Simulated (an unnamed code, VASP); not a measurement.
# One calculation of NbP, two programs

```
Nb P
1.0
     3.31629    0.00000    0.00000
    -1.65814    2.87199    0.00000
     0.00000    0.00000    6.71640
Nb P
2 2
Cartesian
  0.0000 0.0000 0.0000
  0.0000 0.0000 3.4382
  0.0000 1.9147 1.6791
  1.6581 0.9573 5.0373
```

Alike in both runs: task single point; functional PBE; k mesh 10 × 10 × 8; occupations gaussian, width 0.05 eV; no spin polarisation.

|  | VASP | unnamed code |
| --- | --- | --- |
| version | VASP 6.6.1 | unnamed code |
| potentials or method | VASP PAW PBE potentials, release 64 (Nb_sv, P) | scalar-relativistic, plane waves, PAW |
| plane-wave cutoff (eV) | 500 | 420 |
| valence electrons in the cell | 36 | 36 |

The unnamed code gave:

* gap on the k mesh at the Fermi level (eV): none
* pressure (GPa): 0.4
* traceless stress, the component that is largest in VASP (GPa): 0.27
* rms of the force components (eV/Å): 0.399

Problem. What did VASP give for the same quantities?

Solution. gap on the k mesh at the Fermi level (eV): none; pressure (GPa): 0.0; traceless stress, the component that is largest in VASP (GPa): 0.23; rms of the force components (eV/Å): 0.396.

Atom by atom the forces differ by 0.003 eV/Å (rms over components). A gap of «none» marks a metal or a gap that the smearing closes.

Time and hardware:

- unnamed code: 7.4 s of wall time on 2 threads of an Arm Neoverse V2, started by `dft run input.yaml --threads 2 --pin off --max-ram 2662MiB --backend cpu --events-out ev --progress --plain --runs-dir out`.

Each run was timed once on a host shared with other jobs, which can slow it. A run may also have computed things that aren't shown. The unnamed code was a development build.
